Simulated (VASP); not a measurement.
# Cs2Pd3Br8 in VASP: single point with PBEsol

Aim: the single point of Cs2Pd3Br8 with PBEsol.

Everything below comes from runs of VASP 6.6.1. Logs are shortened: lines on timing, memory, paths and dates and some standing lists are left out, and cuts for length are marked.

## (1) The cell of the first run

The cell holds a slab with vacuum, 13 atoms: a = 5.332 Å, b = 5.333 Å, c = 28.691 Å, α = 90.00°, β = 90.00°, γ = 90.01°.

## (2) Single point, PBEsol

The input, INCAR:

```
ALGO     = Normal         # electronic algorithm
DIPOL    = 0.5 0.5 0.497
EDIFF    = 1E-6           # SCF threshold, eV
ENCUT    = 400            # plane-wave cutoff, eV
GGA      = PS             # functional
GGA_COMPAT= False        
IDIPOL   = 3            
ISIF     = 2              # what is computed and relaxed
ISMEAR   = 0              # smearing method
LASPH    = True           # aspherical terms in the spheres
LCHARG   = True           # write CHGCAR
LDIPOL   = True         
LELF     = True           # ELF
LREAL    = False          # projectors in reciprocal space
LVACPOTAV= True         
LVHAR    = True         
LWAVE    = False          # write WAVECAR
NBANDS   = 64             # bands
NELM     = 120            # most SCF steps
NELMDL   = -8           
PREC     = Accurate       # precision mode
SIGMA    = 0.05           # smearing width, eV
```

The input, KPOINTS:

```
k-points
0
Gamma
  5 5 1
```

The input, POSCAR:

```
Cs2Pd3Br8
1.0
    5.3316240100      0.0000000000      0.0000000000
   -0.0007940900      5.3333199700      0.0000000000
    0.0000000000      0.0000000000     28.6912231661
Pd Br Cs
3 8 2
Direct
    0.4948808400      0.5012678400      0.3136847791
    0.4991831551      0.4998020656      0.4953970822
    0.4966585924      0.5008983149      0.6727202746
    0.4961925900      0.0011878200      0.3143286291
    0.9950681000      0.5013921900      0.3145775091
    0.5005718400      0.4987116300      0.4066744095
    0.4983681158     -0.0000498684      0.4987561103
    0.9988087807      0.5002880034      0.4988013287
    0.4973617516      0.5005395134      0.5841587144
    0.4971724394      0.0009209722      0.6835438939
    0.9968960230      0.5009235435      0.6835846565
    0.0002322400      0.9998166600      0.4080122895
    0.9976057647      0.0006985007      0.5932533048
```

Potentials or basis: VASP PAW PBE potentials, release 64 (Pd, Br, Cs_sv).

Launch:

```console
> cat potpaw_PBE.64/Pd/POTCAR potpaw_PBE.64/Br/POTCAR potpaw_PBE.64/Cs_sv/POTCAR > POTCAR
> mpirun -np 1 vasp_std > vasp.out
```

OUTCAR:

```text
EDIFF = 1E-6
   ENCUT = 400
   GGA = PS
   ISIF = 2
   ISMEAR = 0
   LASPH = True
   LREAL = False
   NELM = 120
   NELMDL = -8
   PREC = Accurate

 ion  position               nearest neighbor table
   1  0.495  0.501  0.314-   5 2.66   4 2.67   5 2.67   4 2.67   6 2.67
   2  0.499  0.500  0.495-   6 2.55   9 2.55   8 2.67   7 2.67   7 2.67   8 2.67
   3  0.497  0.501  0.673-   9 2.54  11 2.68  10 2.68  10 2.68  11 2.69
   4  0.496  0.001  0.314-   1 2.67   1 2.67
   5  0.995  0.501  0.315-   1 2.66   1 2.67
   6  0.501  0.499  0.407-   2 2.55   1 2.67
   7  0.498  1.000  0.499-   2 2.67   2 2.67
   8  0.999  0.500  0.499-   2 2.67   2 2.67
   9  0.497  0.501  0.584-   3 2.54   2 2.55
  10  0.497  0.001  0.684-   3 2.68   3 2.68
  11  0.997  0.501  0.684-   3 2.68   3 2.69
  12  0.000  1.000  0.408-
  13  0.998  0.001  0.593-

  LATTYP: Found a simple monoclinic cell.
 ALAT       =     5.3316240100
 B/A-ratio  =     5.3813290495
 C/A-ratio  =     1.0003181055
 COS(beta)  =    -0.0001488922

  Lattice vectors:

 A1 = (   5.3316240100,   0.0000000000,   0.0000000000)
 A2 = (   0.0000000000,   0.0000000000, -28.6912231661)
 A3 = (  -0.0007940900,   5.3333199700,   0.0000000000)

Analysis of symmetry for initial positions (statically):
=====================================================================
 Subroutine PRICEL returns:
 Original cell was already a primitive cell.

 Routine SETGRP: Setting up the symmetry group for a
 simple monoclinic supercell.

 Subroutine GETGRP returns: Found  1 space group operations
 (whereof  1 operations were pure point group operations)
 out of a pool of  4 trial point group operations.

The static configuration has the point symmetry C_1 .

Analysis of symmetry for dynamics (positions and initial velocities):
=====================================================================
 Subroutine PRICEL returns:
 Original cell was already a primitive cell.

 Routine SETGRP: Setting up the symmetry group for a
 simple monoclinic supercell.

 Subroutine GETGRP returns: Found  1 space group operations
 (whereof  1 operations were pure point group operations)
 out of a pool of  4 trial point group operations.

The dynamic configuration has the point symmetry C_1 .

 Subroutine INISYM returns: Found  1 space group operations
 (whereof  1 operations are pure point group operations),
 and found     1 'primitive' translations

----------------------------------------------------------------------------------------

                                     Primitive cell

  volume of cell :     815.8423

  direct lattice vectors                    reciprocal lattice vectors
     5.331624010  0.000000000  0.000000000     0.187560113  0.000027926  0.000000000
    -0.000794090  5.333319970  0.000000000     0.000000000  0.187500470  0.000000000
     0.000000000  0.000000000 28.691223166     0.000000000  0.000000000  0.034853864

  length of vectors
     5.331624010  5.333320029 28.691223166     0.187560115  0.187500470  0.034853864

  position of ions in fractional coordinates (direct lattice)
     0.494880840  0.501267840  0.313684779
     0.499183155  0.499802066  0.495397082
     0.496658592  0.500898315  0.672720275
     0.496192590  0.001187820  0.314328629
     0.995068100  0.501392190  0.314577509
     0.500571840  0.498711630  0.406674409
     0.498368116  0.999950132  0.498756110
     0.998808781  0.500288003  0.498801329
     0.497361752  0.500539513  0.584158714
     0.497172439  0.000920972  0.683543894
     0.996896023  0.500923544  0.683584657
     0.000232240  0.999816660  0.408012290
     0.997605765  0.000698501  0.593253305

  ion indices of the primitive-cell ions
   primitive index   ion index
                 1           1
                 2           2
                 3           3
                 4           4
                 5           5
                 6           6
                 7           7
                 8           8
                 9           9
                10          10
                11          11
                12          12
                13          13

----------------------------------------------------------------------------------------

 KPOINTS: k-points

Automatic generation of k-mesh.
 Grid dimensions read from file:
 generate k-points for:    5    5    1

 Generating k-lattice:

  Cartesian coordinates                     Fractional coordinates (reciprocal lattice)
     0.037512023  0.000005585  0.000000000     0.200000000 -0.000000000  0.000000000
     0.000000000  0.037500094  0.000000000     0.000000000  0.200000000  0.000000000
     0.000000000  0.000000000  0.034853864     0.000000000  0.000000000  1.000000000

  Length of vectors
     0.037512023  0.037500094  0.034853864

  Shift w.r.t. Gamma in fractional coordinates (k-lattice)
     0.000000000  0.000000000  0.000000000

 Subroutine IBZKPT returns following result:
 ===========================================

 Found     13 irreducible k-points:

 Following reciprocal coordinates:
            Coordinates               Weight
  0.000000  0.000000  0.000000      1.000000
  0.200000  0.000000  0.000000      2.000000
  0.400000  0.000000  0.000000      2.000000
  0.000000  0.200000  0.000000      2.000000
  0.200000  0.200000  0.000000      2.000000
  0.400000  0.200000  0.000000      2.000000
 -0.400000  0.200000  0.000000      2.000000
 -0.200000  0.200000  0.000000      2.000000
  0.000000  0.400000  0.000000      2.000000
  0.200000  0.400000  0.000000      2.000000
  0.400000  0.400000  0.000000      2.000000
 -0.400000  0.400000  0.000000      2.000000
 -0.200000  0.400000  0.000000      2.000000
   k-points           NKPTS =     13   k-points in BZ     NKDIM =     13   number of bands    NBANDS=     64
   number of dos      NEDOS =    301   number of ions     NIONS =     13
   total plane-waves  NPLWV = 248832
   dimension x,y,z NGX =    36 NGY =   36 NGZ =  192
   dimension x,y,z NGXF=    72 NGYF=   72 NGZF=  384
   ions per type =               3   8   2
   NGX,Y,Z   is equivalent  to a cutoff of  11.23, 11.22, 11.13 a.u.
   NGXF,Y,Z  is equivalent  to a cutoff of  22.45, 22.44, 22.25 a.u.
 SYSTEM =  unknown system
   PREC   = accura    normal or accurate (medium, high low for compatibility)
   ISTART =      0    job   : 0-new  1-cont  2-samecut
   ICHARG =      2    charge: 1-file 2-atom 10-const
   ISPIN  =      1    spin polarized calculation?
   LNONCOLLINEAR =      F non collinear calculations
   LSORBIT =      F    spin-orbit coupling
   LASPH  =      T    aspherical Exc in radial PAW
   ENCUT  =  400.0 eV  29.40 Ry    5.42 a.u.   8.69  8.70 46.79*2*pi/ulx,y,z
   NELM   =    120;   NELMIN=  2; NELMDL= -8     # of ELM steps
   EDIFF  = 0.1E-05   stopping-criterion for ELM
   LREAL  =      F    real-space projection
   EDIFFG = 0.1E-04   stopping-criterion for IOM
   NSW    =      0    number of steps for IOM
   IBRION =     -1    ionic relax: 0-MD 1-quasi-New 2-CG
   NFREE  =      0    steps in history (QN), initial steepest desc. (CG)
   ISIF   =      2    stress and relaxation
   ISYM   =      2    0-nonsym 1-usesym 2-fastsym
   POTIM  = 0.5000    time-step for ionic-motion
   TEBEG  =    0.0;   TEEND  =   0.0 temperature during run
   PSTRESS=    0.0 pullay stress
   NELECT =     104.0000    total number of electrons
   NUPDOWN=      -1.0000    fix difference up-down
   EMIN   =  10.00;   EMAX   =-10.00  energy-range for DOS
   EFERMI =   0.00;   METHOD = LEGACY
   ISMEAR =     0;   SIGMA  =   0.05  broadening in eV -4-tet -1-fermi 0-gaus
   EFERMI_NEDOS =   21; number of points for ismear=-14 and -15
   IALGO  =     38    algorithm
   IMIX   =      4    mixing-type and parameters
     AMIX     =   0.40;   BMIX     =  1.00
     AMIX_MAG =   1.60;   BMIX_MAG =  1.00
  volume/ion in A,a.u.               =      62.76       423.51
  Fermi-wavevector in a.u.,A,eV,Ry     =   0.823918  1.556979  9.236186  0.678840
  Thomas-Fermi vector in A             =   1.935512
   LORBIT       =      0    0 simple, 1 ext, 2 COOP (PROOUT), +10 PAW based schemes
   GGA     = PS    functional components
   LHFCALC =     F    Hartree Fock is set to
   AEXX    =    0.0000 exact exchange contribution
   IVDW    =     0    specifies the selected vdW correction
   LEPSILON=     F    determine dielectric tensor
   LRPA    =     F    only Hartree local field effects (RPA)
 non-spin polarized calculation
 Gauss-broadening in eV      SIGMA  =   0.05
  energy-cutoff  :      400.00
  volume of cell :      815.84
 maximum number of plane-waves:     14885
   NGX = 17   NGY = 17   NGZ = 93

 dipolmoment           0.000000      0.000000      0.068706 electrons x Angstroem

 number of electron     104.0000018 magnetization

 dipolmoment           0.000000      0.000000     -0.002161 electrons x Angstroem

 Free energy of the ion-electron system (eV)
  ---------------------------------------------------
  ext. energy  EPLUGINS =         0.00000000
  ---------------------------------------------------
  free energy    TOTEN  =       -43.09118382 eV

  energy without entropy =      -43.07661388  energy(sigma->0) =      -43.08389885

 E-fermi :  -2.7367     XC(G=0):  -4.6081

 val. band max:       -2.7509071603   @ k =   0.2000   0.2000   0.0000
 cond. band min:      -2.7086820307   @ k =   0.4000   0.2000   0.0000
 fundamental gap:      0.0422251296
 Fermi energy:        -2.7367024547

 k-point     1 :       0.0000    0.0000    0.0000
  band No.  band energies     occupation
      1     -22.7316      2.00000
      2     -22.5984      2.00000
      3     -17.3663      2.00000
      4     -17.0218      2.00000
      5     -16.9020      2.00000
      6     -16.7993      2.00000
[... 56 lines left out ...]
     63       3.2422      0.00000
     64       3.2624      0.00000

 k-point     2 :       0.2000    0.0000    0.0000
  band No.  band energies     occupation
      1     -22.7292      2.00000
      2     -22.5960      2.00000
      3     -17.3254      2.00000
      4     -17.0015      2.00000
      5     -16.8715      2.00000
      6     -16.7708      2.00000
[... 56 lines left out ...]
     63       3.3850      0.00000
     64       3.5475      0.00000

 k-point     3 :       0.4000    0.0000    0.0000
  band No.  band energies     occupation
      1     -22.7253      2.00000
      2     -22.5921      2.00000
      3     -17.2529      2.00000
      4     -16.9644      2.00000
      5     -16.8387      2.00000
      6     -16.7843      2.00000
[... 659 lines left out ...]
     63       3.8419      0.00000
     64       3.8441      0.00000

 k-point    13 :      -0.2000    0.4000    0.0000
  band No.  band energies     occupation
      1     -22.7235      2.00000
      2     -22.5902      2.00000
      3     -17.2135      2.00000
      4     -16.9450      2.00000
      5     -16.8303      2.00000
      6     -16.7912      2.00000
[... 56 lines left out ...]
     63       3.7478      0.00000
     64       3.9978      0.00000

------------------------ aborting loop because EDIFF is reached ----------------------------------------

  FORCE on cell =-STRESS in cart. coord.  units (eV):
  Direction    XX          YY          ZZ          XY          YZ          ZX
  --------------------------------------------------------------------------------------
  -------------------------------------------------------------------------------------
  Total      -11.2154947    -11.2363912     -1.8947729      0.0053036      0.0092022     -0.0256852
  in kB      -22.0253491    -22.0663861     -3.7210160      0.0104153      0.0180715     -0.0504415
  external PRESSURE =     -15.9375837 kB  Pullay stress =       0.0000000 kB

 VOLUME and BASIS-vectors are now :
 -----------------------------------------------------------------------------
  energy-cutoff  :      400.00
  volume of cell :      815.84
      direct lattice vectors                 reciprocal lattice vectors
     5.331624010  0.000000000  0.000000000     0.187560113  0.000027926  0.000000000
    -0.000794090  5.333319970  0.000000000     0.000000000  0.187500470  0.000000000
     0.000000000  0.000000000 28.691223166     0.000000000  0.000000000  0.034853864

 POSITION                                       TOTAL-FORCE (eV/Angst)
 -----------------------------------------------------------------------------------
      2.63812      2.67342      9.00000        -0.002640     -0.002723      0.482622
      2.66106      2.66560     14.21355        -0.008967      0.003459     -0.027652
      2.64760      2.67145     19.30117         0.001524     -0.000021      0.001230
      2.64551      0.00634      9.01847         0.008368     -0.003406     -0.021627
      5.30493      2.67408      9.02561         0.013391     -0.001929     -0.020666
      2.66846      2.65979     11.66799        -0.013175      0.008977     -0.170032
      2.65632      5.33305     14.30992         0.004480     -0.000855     -0.010188
      5.32488      2.66820     14.31122         0.001626     -0.001425     -0.010772
      2.65135      2.66954     16.76023         0.003522     -0.000394     -0.018203
      2.65074      0.00491     19.61171         0.000448     -0.000970     -0.022627
      5.31468      2.67159     19.61288         0.001012     -0.000534     -0.022912
      0.00044      5.33234     11.70637        -0.008169      0.000048     -0.181810
      5.31886      0.00373     17.02116        -0.001419     -0.000227      0.022639
 -----------------------------------------------------------------------------------
    total drift:                                0.001605     -0.000508     -0.001183

  FREE ENERGIE OF THE ION-ELECTRON SYSTEM (eV)
  ---------------------------------------------------
  free  energy   TOTEN  =       -43.0911838183 eV

  energy  without entropy=      -43.0766138849  energy(sigma->0) =      -43.08389885

 vacuum level on the upper side and lower side of the slab         3.706         3.719
```

It took 23 min on 1 thread of Intel Xeon Platinum 8259CL at 2.50GHz (Skylake/Cascade Lake), shared host; peak memory 0.78 GiB.

Results:

```
Free energy            : -43.0912 eV
Largest force          : 0.483 eV/Å
Band gap on the k mesh : zero (bands 52 and 53 overlap by 1.81 eV)
```

Forces on the atoms (eV/Å):
```
Pd  -0.003 -0.003  0.483
Pd  -0.009  0.003 -0.028
Pd   0.002  0.000  0.001
Br   0.008 -0.003 -0.022
Br   0.013 -0.002 -0.021
Br  -0.013  0.009 -0.170
Br   0.004 -0.001 -0.010
Br   0.002 -0.001 -0.011
Br   0.004  0.000 -0.018
Br   0.000 -0.001 -0.023
Br   0.001 -0.001 -0.023
Cs  -0.008  0.000 -0.182
Cs  -0.001  0.000  0.023
```

Levels at points of the mesh, in eV from the Fermi level:
| k point | band 50 | band 51 | band 52 | band 53 | band 54 | band 55 |
| --- | --- | --- | --- | --- | --- | --- |
| (0.00, 0.00, 0.00) | -0.77 | -0.77 | -0.57 | -0.57 | -0.45 | -0.28 |

Caveat: the PAW data sets were made with another functional, which shifts forces and pressure a little; spin-orbit coupling is left out, which moves the levels of the heavy elements.

The gap in the log of VASP goes by the Fermi energy; the results here count the filled bands.